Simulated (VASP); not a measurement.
# SiO2 (Cmc2_1) in VASP: a series of runs, part 2 of 2

VASP 6.6.1. The steps go on from the part before.

## Step 3: Relaxation of cell and atoms, PBE

File INCAR:

```
PREC = Accurate
ENCUT = 600
EDIFF = 1E-7
ISMEAR = 0
SIGMA = 0.02
LREAL = F
LASPH = T
NELM = 80
ALGO = Normal
ISIF = 3
LWAVE = F
LCHARG = F
GGA = PE
IBRION = 2
NSW = 100
EDIFFG = -0.01
```

File KPOINTS:

```
Automatic mesh
0
Gamma
  8 8 6
```

File POSCAR:

```
SiO2
1.0
    2.3037286126     -2.4656691803      0.0000000000
    2.3037286126      2.4656691803      0.0000000000
    0.0000000000      0.0000000000      4.3941094310
Si O
2 4
Direct
    0.3274316988      0.6725683012      0.2112983970
    0.6725683012      0.3274316988      0.7112983970
    0.1504442395      0.3734631219      0.8944089165
    0.8495557605      0.6265368781      0.3944089165
    0.3734631219      0.1504442395      0.3944089165
    0.6265368781      0.8495557605      0.8944089165
```

Potentials or basis: VASP PAW PBE potentials, release 64 (Si, O).

Command:

```sh
> cat potpaw_PBE.64/Si/POTCAR potpaw_PBE.64/O/POTCAR > POTCAR
> mpirun -np 1 vasp_std > vasp.out
```

OUTCAR:

```text
PREC = Accurate
   ENCUT = 600
   EDIFF = 1E-7
   ISMEAR = 0
   LREAL = F
   LASPH = T
   NELM = 80
   ISIF = 3
   GGA = PE
   IBRION = 2
   NSW = 100
   EDIFFG = -0.01

 ion  position               nearest neighbor table
   1  0.327  0.673  0.211-   3 1.80   6 1.80   5 1.80   4 1.80   4 1.95   5 1.95   2 2.78   2 2.78

   2  0.673  0.327  0.711-   4 1.80   5 1.80   3 1.80   6 1.80   6 1.95   3 1.95   1 2.78   1 2.78

   3  0.150  0.373  0.894-   1 1.80   2 1.80   2 1.95
   4  0.850  0.627  0.394-   2 1.80   1 1.80   1 1.95
   5  0.373  0.150  0.394-   2 1.80   1 1.80   1 1.95
   6  0.627  0.850  0.894-   1 1.80   2 1.80   2 1.95

  LATTYP: Found a base centered orthorhombic cell.
 ALAT       =     4.6074572252
 B/A-ratio  =     1.0702949848
 C/A-ratio  =     0.9536951113

[... 310 lines left out ...]

 number of electron      32.0000007 magnetization

 Free energy of the ion-electron system (eV)
  ---------------------------------------------------
  ext. energy  EPLUGINS =         0.00000000
  ---------------------------------------------------
  free energy    TOTEN  =       -42.09517895 eV

  energy without entropy =      -42.09517895  energy(sigma->0) =      -42.09517895

 E-fermi :   8.5041     XC(G=0): -11.9493

 val. band max:        8.3608112307   @ k =   0.5000   0.5000   0.0000
 cond. band min:      10.1224736269   @ k =   0.0000   0.0000   0.0000
 fundamental gap:      1.7616623962
 Fermi energy:         8.5041153479

 k-point     1 :       0.0000    0.0000    0.0000
  band No.  band energies     occupation
      1     -14.2143      2.00000
      2     -11.5826      2.00000
      3      -9.4868      2.00000
      4      -9.2876      2.00000
      5      -2.6474      2.00000
      6      -0.1013      2.00000
[... 541 lines left out ...]
     19      13.9960      0.00000
     20      15.2957      0.00000

 [... further k-points ...]
[... 5 lines left out ...]
  --------------------------------------------------------------------------------------
  -------------------------------------------------------------------------------------
  Total       -0.0491796      0.0235719     -0.0124217      0.0000000      0.0000000      0.0000000
  in kB       -1.5790933      0.7568638     -0.3988442      0.0000000      0.0000000      0.0000000
  external PRESSURE =      -0.4070246 kB  Pullay stress =       0.0000000 kB
[... 21 lines left out ...]
  FREE ENERGIE OF THE ION-ELECTRON SYSTEM (eV)
  ---------------------------------------------------
  free  energy   TOTEN  =       -42.0951789453 eV

  energy  without entropy=      -42.0951789453  energy(sigma->0) =      -42.09517895

 reached required accuracy - stopping structural energy minimisation
```

OSZICAR:

```text
N       E                     dE             d eps       ncg     rms          rms(c)
DAV:   1     0.179438889910E+03    0.17944E+03   -0.19663E+04  3360   0.174E+03
DAV:   2    -0.383055974570E+02   -0.21774E+03   -0.20948E+03  4636   0.336E+02
DAV:   3    -0.476235192443E+02   -0.93179E+01   -0.92591E+01  4000   0.723E+01
DAV:   4    -0.477155842840E+02   -0.92065E-01   -0.91930E-01  3852   0.806E+00
[... 25 lines left out ...]
DAV:   1    -0.420951982830E+02   -0.24557E-04   -0.65966E-03  3360   0.695E-01    0.431E-02
DAV:   2    -0.420951908257E+02    0.74574E-05   -0.16664E-04  3956   0.104E-01    0.234E-02
DAV:   3    -0.420951792090E+02    0.11617E-04   -0.12326E-05  3884   0.344E-02    0.456E-03
DAV:   4    -0.420951789813E+02    0.22775E-06   -0.25058E-06  3964   0.132E-02    0.161E-03
DAV:   5    -0.420951789453E+02    0.35993E-07   -0.62008E-08  1924   0.228E-03
   4 F= -.42095179E+02 E0= -.42095179E+02  d E =-.525445E-05
```

CONTCAR:

```text
SiO2
   1.00000000000000
     2.3038842851290027   -2.4637912814368903    0.0000000000000000
     2.3038842851290027    2.4637912814368903    0.0000000000000000
     0.0000000000000000    0.0000000000000000    4.3953462806317676
  Si              O
     2     4
Direct
     0.3272651473796761    0.6727348526203240    0.2115987044672472
     0.6727348526203240    0.3272651473796761    0.7115987044672472
     0.1506328719134708    0.3735173393483082    0.8942587627663744
     0.8493671280865293    0.6264826606516918    0.3942587627663745
     0.3735173393483082    0.1506328719134708    0.3942587627663745
     0.6264826606516918    0.8493671280865293    0.8942587627663744

  0.00000000E+00  0.00000000E+00  0.00000000E+00
  0.00000000E+00  0.00000000E+00  0.00000000E+00
  0.00000000E+00  0.00000000E+00  0.00000000E+00
  0.00000000E+00  0.00000000E+00  0.00000000E+00
  0.00000000E+00  0.00000000E+00  0.00000000E+00
  0.00000000E+00  0.00000000E+00  0.00000000E+00
```

Run time: 2.4 min. Hardware: 1 thread of Intel Xeon Platinum 8375C at 2.90GHz (Ice Lake), shared host; peak memory 0.22 GiB.

Results:

```
Free energy                            : -42.0952 eV
Relaxed volume                         : 8.32 Å³/atom
Relaxed cell                           : a = 3.373 Å, b = 3.373 Å, c = 4.395 Å, α = 90.00°, β = 90.00°, γ = 93.84°
Space group after relaxing (to 0.05 Å) : Cmc2_1 (No. 36)
Energy gained by relaxing              : 0.0 meV/atom
Ionic steps                            : 4
Pressure after relaxing                : 0.0 GPa
Largest force after relaxing           : 0.009 eV/Å
Band gap on the k mesh                 : 1.76 eV, indirect (least direct gap 2.51 eV)
```

Forces in eV/Å, atoms in the order of the input:
```
Si   0.000 -0.004 -0.007
Si   0.000  0.004 -0.007
O    0.008 -0.004  0.004
O   -0.008  0.004  0.004
O    0.008  0.004  0.004
O   -0.008 -0.004  0.004
```

Stress tensor (GPa, compression positive):
```
-0.16  0.00  0.00
 0.00  0.08  0.00
 0.00  0.00 -0.04
```

Final structure:
```cif
data_structure
_symmetry_space_group_name_H-M 'P 1'
_symmetry_Int_Tables_number 1
_cell_length_a 3.3732
_cell_length_b 3.3732
_cell_length_c 4.3953
_cell_angle_alpha 90.000
_cell_angle_beta 90.000
_cell_angle_gamma 93.842
_cell_volume 49.90
loop_
_atom_site_label
_atom_site_type_symbol
_atom_site_fract_x
_atom_site_fract_y
_atom_site_fract_z
_atom_site_occupancy
Si1 Si 0.32727 0.67273 0.21160 1
Si2 Si 0.67273 0.32727 0.71160 1
O1 O 0.15063 0.37352 0.89426 1
O2 O 0.84937 0.62648 0.39426 1
O3 O 0.37352 0.15063 0.39426 1
O4 O 0.62648 0.84937 0.89426 1
```

A k mesh can miss the band edges. As with any semilocal functional, this PBE gap is likely too small.
